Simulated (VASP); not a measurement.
Write the native input for VASP 6.6.1 that does the following.

```
Task                   : single point
Functional             : PBE
Potentials or basis    : VASP PAW PBE potentials, release 64 (Nd_3, Si, S), 4f in core
Cutoff                 : 500 eV
k mesh                 : 4 × 4 × 4
Occupations            : gaussian, width 0.1 eV
Spin                   : no spin polarisation
Dipole correction      : no
Mended                 : yes
Further INCAR settings : ALGO = Normal; EDIFF = 1e-06; NBANDS = 24
```

The structure of Nd2SiS lies in POSCAR:

```
Nd2SiS
1.0
    3.8874626200      0.0000000000      0.0000000000
    0.0000000000      3.8874626200      0.0000000000
    0.0000000000      0.0000000000      5.4926396300
Nd Si S
2 1 1
Direct
    0.0000000000      0.0000000000      0.5000000000
    0.5000000000      0.5000000000      0.0000000000
    0.0000000000      0.0000000000      0.0000000000
    0.5000000000      0.5000000000      0.5000000000
```

The cell was built from a structure type or drawn by symmetry, and may not be a known phase.

These files were run (other wordings do the same):

INCAR

```
PREC = Accurate
ENCUT = 500
EDIFF = 1E-6
ISMEAR = 0
SIGMA = 0.1
LREAL = F
LASPH = T
NELM = 200
ALGO = Normal
ISIF = 2
LWAVE = F
LCHARG = F
GGA = PE
NBANDS = 24
GGA_COMPAT = F
LMAXMIX = 6
```

KPOINTS

```
Automatic mesh
0
Gamma
  4 4 4
```

Potentials or basis: VASP PAW PBE potentials, release 64 (Nd_3, Si, S), 4f in core.

Command:

```bash
$ cat potpaw_PBE.64/Nd_3/POTCAR potpaw_PBE.64/Si/POTCAR potpaw_PBE.64/S/POTCAR > POTCAR
$ mpirun -np 1 vasp_std > vasp.out
```

It gave:

```
Pressure               : 23.2 GPa
Band gap on the k mesh : zero (bands 16 and 17 overlap by 0.98 eV)
```

Caveat: the k points lie up to 0.40 Å⁻¹ apart, too coarse for converged energies and pressures of a metal; spin-orbit coupling is left out, which moves the levels of the heavy elements; the 4f electrons are frozen in the core, so they carry no moment and show no levels; the run has no spin polarisation.

Wall time 14 s on 1 thread of Intel(R) Xeon(R) 6975P-C (Granite Rapids) (shared host), peak memory 0.19 GiB.
